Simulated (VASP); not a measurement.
# TaTe2MoSe2 (an interface model) in VASP: single point with PBEsol

Aim: the single point of TaTe2MoSe2 (an interface model) with PBEsol.

Program: VASP 6.6.1. These are calculated values, not measurements. Logs are shortened: lines on timing, memory, paths and dates and some standing lists are left out, and cuts for length are marked.

### Step 1. The cell of the first run

The cell holds layers of an interface, 6 atoms: a = 3.435 Å, b = 3.435 Å, c = 25.160 Å, α = 90.00°, β = 90.00°, γ = 120.00°.

### Step 2. Single point, PBEsol

The input, INCAR:

```
PREC = Accurate
ENCUT = 400
EDIFF = 1E-6
ISMEAR = 0
SIGMA = 0.04
LREAL = False
LASPH = True
NELM = 120
ALGO = Normal
ISIF = 2
LWAVE = False
LCHARG = False
LDIPOL = True
IDIPOL = 3
DIPOL = 0.5 0.5 0.503
GGA = PS
NBANDS = 34
GGA_COMPAT = False
NELMDL = -8
```

The input, KPOINTS:

```
regular mesh
0
Gamma
  12 12 1
```

The input, POSCAR:

```
TaTe2MoSe2
1.0
    3.4345209457      0.0000000000      0.0000000000
   -1.7172604729      2.9743823888      0.0000000000
    0.0000000000      0.0000000000     25.1600000000
Te Mo Se Ta
2 1 2 1
Direct
    0.6666666667      0.3333333333      0.3009446372
    0.6666666667      0.3333333333      0.4459293741
    0.3333333333      0.6666666667      0.3733135803
    0.3333333333      0.6666666667      0.5662111287
    0.3333333333      0.6666666667      0.6982230034
    0.6666666667      0.3333333333      0.6320714399
```

Potentials or basis: VASP PAW PBE potentials, release 64 (Te, Mo_sv, Se, Ta_pv).

Run with:

```bash
cat potpaw_PBE.64/Te/POTCAR potpaw_PBE.64/Mo_sv/POTCAR potpaw_PBE.64/Se/POTCAR potpaw_PBE.64/Ta_pv/POTCAR > POTCAR
mpirun -np 1 vasp_std > vasp.out
```

OUTCAR:

```text
PREC = Accurate
   ENCUT = 400
   EDIFF = 1E-6
   ISMEAR = 0
   LREAL = False
   LASPH = True
   NELM = 120
   ISIF = 2
   GGA = PS
   NELMDL = -8

 ion  position               nearest neighbor table
   1  0.667  0.333  0.301-   3 2.69   3 2.69   3 2.69   2 3.65
   2  0.667  0.333  0.446-   3 2.70   3 2.70   3 2.70   1 3.65
   3  0.333  0.667  0.373-   1 2.69   1 2.69   1 2.69   2 2.70   2 2.70   2 2.70
   4  0.333  0.667  0.566-   6 2.58   6 2.58   6 2.58
   5  0.333  0.667  0.698-   6 2.59   6 2.59   6 2.59
   6  0.667  0.333  0.632-   4 2.58   4 2.58   4 2.58   5 2.59   5 2.59   5 2.59

  LATTYP: Found a hexagonal cell.
 ALAT       =     3.4345209457
 C/A-ratio  =     7.3256213597

  Lattice vectors:

 A1 = (   3.4345209457,   0.0000000000,   0.0000000000)
 A2 = (  -1.7172604729,   2.9743823888,   0.0000000000)
 A3 = (   0.0000000000,   0.0000000000,  25.1600000000)

Analysis of symmetry for initial positions (statically):
=====================================================================
 Subroutine PRICEL returns:
 Original cell was already a primitive cell.

 Routine SETGRP: Setting up the symmetry group for a
 hexagonal supercell.

 Subroutine GETGRP returns: Found  6 space group operations
 (whereof  6 operations were pure point group operations)
 out of a pool of 24 trial point group operations.

The static configuration has the point symmetry C_3v.

Analysis of symmetry for dynamics (positions and initial velocities):
=====================================================================
 Subroutine PRICEL returns:
 Original cell was already a primitive cell.

 Routine SETGRP: Setting up the symmetry group for a
 hexagonal supercell.

 Subroutine GETGRP returns: Found  6 space group operations
 (whereof  6 operations were pure point group operations)
 out of a pool of 24 trial point group operations.

The dynamic configuration has the point symmetry C_3v.

 Subroutine INISYM returns: Found  6 space group operations
 (whereof  6 operations are pure point group operations),
 and found     1 'primitive' translations

----------------------------------------------------------------------------------------

                                     Primitive cell

  volume of cell :     257.0240

  direct lattice vectors                    reciprocal lattice vectors
     3.434520946  0.000000000  0.000000000     0.291161421  0.168102125  0.000000000
    -1.717260473  2.974382389  0.000000000     0.000000000  0.336204250  0.000000000
     0.000000000  0.000000000 25.160000000     0.000000000  0.000000000  0.039745628

  length of vectors
     3.434520946  3.434520946 25.160000000     0.336204250  0.336204250  0.039745628

  position of ions in fractional coordinates (direct lattice)
     0.666666667  0.333333333  0.300944637
     0.666666667  0.333333333  0.445929374
     0.333333333  0.666666667  0.373313580
     0.333333333  0.666666667  0.566211129
     0.333333333  0.666666667  0.698223003
     0.666666667  0.333333333  0.632071440

  ion indices of the primitive-cell ions
   primitive index   ion index
                 1           1
                 2           2
                 3           3
                 4           4
                 5           5
                 6           6

----------------------------------------------------------------------------------------

 KPOINTS: regular mesh

Automatic generation of k-mesh.
 Grid dimensions read from file:
 generate k-points for:   12   12    1

 Generating k-lattice:

  Cartesian coordinates                     Fractional coordinates (reciprocal lattice)
     0.024263452  0.014008510  0.000000000     0.083333333  0.000000000  0.000000000
     0.000000000  0.028017021  0.000000000     0.000000000  0.083333333  0.000000000
     0.000000000  0.000000000  0.039745628     0.000000000  0.000000000  1.000000000

  Length of vectors
     0.028017021  0.028017021  0.039745628

  Shift w.r.t. Gamma in fractional coordinates (k-lattice)
     0.000000000  0.000000000  0.000000000

 Subroutine IBZKPT returns following result:
 ===========================================

 Found     19 irreducible k-points:

 Following reciprocal coordinates:
            Coordinates               Weight
  0.000000  0.000000  0.000000      1.000000
  0.083333  0.000000  0.000000      6.000000
  0.166667  0.000000  0.000000      6.000000
  0.250000  0.000000  0.000000      6.000000
  0.333333  0.000000  0.000000      6.000000
  0.416667  0.000000  0.000000      6.000000
[... 11 lines left out ...]
  0.333333  0.250000  0.000000     12.000000
  0.333333  0.333333  0.000000      2.000000
   k-points           NKPTS =     19   k-points in BZ     NKDIM =     19   number of bands    NBANDS=     34
   number of dos      NEDOS =    301   number of ions     NIONS =      6
   total plane-waves  NPLWV =  96768
   dimension x,y,z NGX =    24 NGY =   24 NGZ =  168
   dimension x,y,z NGXF=    48 NGYF=   48 NGZF=  336
   ions per type =               2   1   2   1
   NGX,Y,Z   is equivalent  to a cutoff of  11.62, 11.62, 11.10 a.u.
   NGXF,Y,Z  is equivalent  to a cutoff of  23.23, 23.23, 22.20 a.u.
 SYSTEM =  unknown system
   PREC   = accura    normal or accurate (medium, high low for compatibility)
   ISTART =      0    job   : 0-new  1-cont  2-samecut
   ICHARG =      2    charge: 1-file 2-atom 10-const
   ISPIN  =      1    spin polarized calculation?
   LNONCOLLINEAR =      F non collinear calculations
   LSORBIT =      F    spin-orbit coupling
   LASPH  =      T    aspherical Exc in radial PAW
   ENCUT  =  400.0 eV  29.40 Ry    5.42 a.u.   5.60  5.60 41.03*2*pi/ulx,y,z
   NELM   =    120;   NELMIN=  2; NELMDL= -8     # of ELM steps
   EDIFF  = 0.1E-05   stopping-criterion for ELM
   LREAL  =      F    real-space projection
   EDIFFG = 0.1E-04   stopping-criterion for IOM
   NSW    =      0    number of steps for IOM
   IBRION =     -1    ionic relax: 0-MD 1-quasi-New 2-CG
   NFREE  =      0    steps in history (QN), initial steepest desc. (CG)
   ISIF   =      2    stress and relaxation
   ISYM   =      2    0-nonsym 1-usesym 2-fastsym
   POTIM  = 0.5000    time-step for ionic-motion
   TEBEG  =    0.0;   TEEND  =   0.0 temperature during run
   PSTRESS=    0.0 pullay stress
   NELECT =      49.0000    total number of electrons
   NUPDOWN=      -1.0000    fix difference up-down
   EMIN   =  10.00;   EMAX   =-10.00  energy-range for DOS
   EFERMI =   0.00;   METHOD = LEGACY
   ISMEAR =     0;   SIGMA  =   0.04  broadening in eV -4-tet -1-fermi 0-gaus
   EFERMI_NEDOS =   21; number of points for ismear=-14 and -15
   IALGO  =     38    algorithm
   IMIX   =      4    mixing-type and parameters
     AMIX     =   0.40;   BMIX     =  1.00
     AMIX_MAG =   1.60;   BMIX_MAG =  1.00
  volume/ion in A,a.u.               =      42.84       289.08
  Fermi-wavevector in a.u.,A,eV,Ry     =   0.942213  1.780524 12.078775  0.887765
  Thomas-Fermi vector in A             =   2.069800
   LORBIT       =      0    0 simple, 1 ext, 2 COOP (PROOUT), +10 PAW based schemes
   GGA     = PS    functional components
   LHFCALC =     F    Hartree Fock is set to
   AEXX    =    0.0000 exact exchange contribution
   IVDW    =     0    specifies the selected vdW correction
   LEPSILON=     F    determine dielectric tensor
   LRPA    =     F    only Hartree local field effects (RPA)
 non-spin polarized calculation
 Gauss-broadening in eV      SIGMA  =   0.04
  energy-cutoff  :      400.00
  volume of cell :      257.02
 maximum number of plane-waves:      4727
 NGX is ok and might be reduce to    24
   NGX = 11   NGY = 11   NGZ = 83

 dipolmoment           0.000000      0.000000     -0.017570 electrons x Angstroem

 number of electron      49.0000001 magnetization

 dipolmoment           0.000000      0.000000      0.037286 electrons x Angstroem

 Free energy of the ion-electron system (eV)
  ---------------------------------------------------
  ext. energy  EPLUGINS =         0.00000000
  ---------------------------------------------------
  free energy    TOTEN  =       -42.35654400 eV

  energy without entropy =      -42.35463880  energy(sigma->0) =      -42.35559140

 E-fermi :   0.9085     XC(G=0):  -6.0836

 val. band max:        0.9019429051   @ k =   0.3333   0.3333   0.0000
 cond. band min:       1.0172136716   @ k =   0.3333   0.1667   0.0000
 fundamental gap:      0.1152707666
 Fermi energy:         0.9084682627

 k-point     1 :       0.0000    0.0000    0.0000
  band No.  band energies     occupation
      1     -59.5557      2.00000
      2     -33.8017      2.00000
      3     -33.6064      2.00000
      4     -33.6064      2.00000
      5     -33.5434      2.00000
      6     -33.4752      2.00000
[... 26 lines left out ...]
     33       4.7077      0.00000
     34       5.2539      0.00000

 k-point     2 :       0.0833    0.0000    0.0000
  band No.  band energies     occupation
      1     -59.5548      2.00000
      2     -33.7991      2.00000
      3     -33.6180      2.00000
      4     -33.6091      2.00000
      5     -33.5404      2.00000
      6     -33.4902      2.00000
[... 26 lines left out ...]
     33       4.5330      0.00000
     34       5.4524      0.00000

 k-point     3 :       0.1667    0.0000    0.0000
  band No.  band energies     occupation
      1     -59.5522      2.00000
      2     -33.7921      2.00000
      3     -33.6494      2.00000
      4     -33.6163      2.00000
      5     -33.5323      2.00000
      6     -33.5308      2.00000
[... 26 lines left out ...]
     33       4.8902      0.00000
     34       5.7999      0.00000

 k-point     4 :       0.2500    0.0000    0.0000
  band No.  band energies     occupation
      1     -59.5488      2.00000
      2     -33.7825      2.00000
      3     -33.6919      2.00000
      4     -33.6263      2.00000
      5     -33.5859      2.00000
      6     -33.5209      2.00000
[... 26 lines left out ...]
     33       5.3641      0.00000
     34       6.3189      0.00000

 k-point     5 :       0.3333    0.0000    0.0000
  band No.  band energies     occupation
      1     -59.5453      2.00000
      2     -33.7729      2.00000
      3     -33.7341      2.00000
      4     -33.6402      2.00000
      5     -33.6361      2.00000
      6     -33.5136      2.00000
[... 436 lines left out ...]
 k-point    17 :       0.2500    0.2500    0.0000
  band No.  band energies     occupation
      1     -59.5418      2.00000
      2     -33.7634      2.00000
      3     -33.7447      2.00000
      4     -33.6779      2.00000
      5     -33.6539      2.00000
      6     -33.5673      2.00000
[... 26 lines left out ...]
     33       6.0712      0.00000
     34       6.6031      0.00000

 k-point    18 :       0.3333    0.2500    0.0000
  band No.  band energies     occupation
      1     -59.5405      2.00000
      2     -33.7599      2.00000
      3     -33.7469      2.00000
      4     -33.6948      2.00000
      5     -33.6569      2.00000
      6     -33.5890      2.00000
[... 26 lines left out ...]
     33       5.8824      0.00000
     34       6.3205      0.00000

 k-point    19 :       0.3333    0.3333    0.0000
  band No.  band energies     occupation
      1     -59.5401      2.00000
      2     -33.7586      2.00000
      3     -33.7346      2.00000
      4     -33.7143      2.00000
      5     -33.6414      2.00000
      6     -33.6136      2.00000
[... 26 lines left out ...]
     33       6.0256      0.00000
     34       6.2374      0.00000

------------------------ aborting loop because EDIFF is reached ----------------------------------------

 vacuum level on the upper side and lower side of the slab       (xc-potential included)        -0.074        -0.718

  FORCE on cell =-STRESS in cart. coord.  units (eV):
  Direction    XX          YY          ZZ          XY          YZ          ZX
  --------------------------------------------------------------------------------------
  -------------------------------------------------------------------------------------
  Total        0.8822986      0.8822986      1.0672159     -0.0000000      0.0000000     -0.0000000
  in kB        5.4998719      5.4998719      6.6525670     -0.0000000      0.0000000     -0.0000000
  external PRESSURE =       5.8841036 kB  Pullay stress =       0.0000000 kB

 VOLUME and BASIS-vectors are now :
 -----------------------------------------------------------------------------
  energy-cutoff  :      400.00
  volume of cell :      257.02
      direct lattice vectors                 reciprocal lattice vectors
     3.434520946  0.000000000  0.000000000     0.291161421  0.168102125  0.000000000
    -1.717260473  2.974382389  0.000000000     0.000000000  0.336204250  0.000000000
     0.000000000  0.000000000 25.160000000     0.000000000  0.000000000  0.039745628

 POSITION                                       TOTAL-FORCE (eV/Angst)
 -----------------------------------------------------------------------------------
      1.71726      0.99146      7.57177         0.000000      0.000000     -0.107613
      1.71726      0.99146     11.21958         0.000000      0.000000      0.027286
     -0.00000      1.98292      9.39257        -0.000000     -0.000000     -0.036731
     -0.00000      1.98292     14.24587         0.000000      0.000000     -0.015316
     -0.00000      1.98292     17.56729         0.000000      0.000000      0.101666
      1.71726      0.99146     15.90292        -0.000000      0.000000      0.030707
 -----------------------------------------------------------------------------------
    total drift:                                0.000000     -0.000000      0.000796

  FREE ENERGIE OF THE ION-ELECTRON SYSTEM (eV)
  ---------------------------------------------------
  free  energy   TOTEN  =       -42.3565439951 eV

  energy  without entropy=      -42.3546388035  energy(sigma->0) =      -42.35559140

 vacuum level on the upper side and lower side of the slab         6.135         5.479
```

Wall time 5.3 min (1 thread of Intel Xeon 8259CL, shared host); peak memory 0.38 GiB.

What came out:

```yaml
Free_energy: -42.3565 eV
Largest_force: 0.108 eV/Å
Band_gap_on_the_k_mesh: zero (an odd number of electrons rules out a gap without spin polarisation)
```

Forces in eV/Å, atoms in the order of the input:
```
Te   0.000  0.000 -0.108
Te   0.000  0.000  0.027
Mo   0.000  0.000 -0.037
Se   0.000  0.000 -0.015
Se   0.000  0.000  0.102
Ta   0.000  0.000  0.031
```

Levels at points of the mesh, in eV from the Fermi level:
| k point | band 22 | band 23 | band 24 | band 25 | band 26 | band 27 |
| --- | --- | --- | --- | --- | --- | --- |
| (0.00, 0.00, 0.00) | -0.71 | -0.71 | -0.34 | 1.01 | 3.26 | 3.26 |
| (0.50, 0.00, 0.00) | -0.90 | -0.82 | -0.36 | -0.02 | 1.69 | 1.94 |

Caveat: the PAW data sets were made with another functional, which shifts forces and pressure a little; spin-orbit coupling is left out, which moves the levels of the heavy elements.
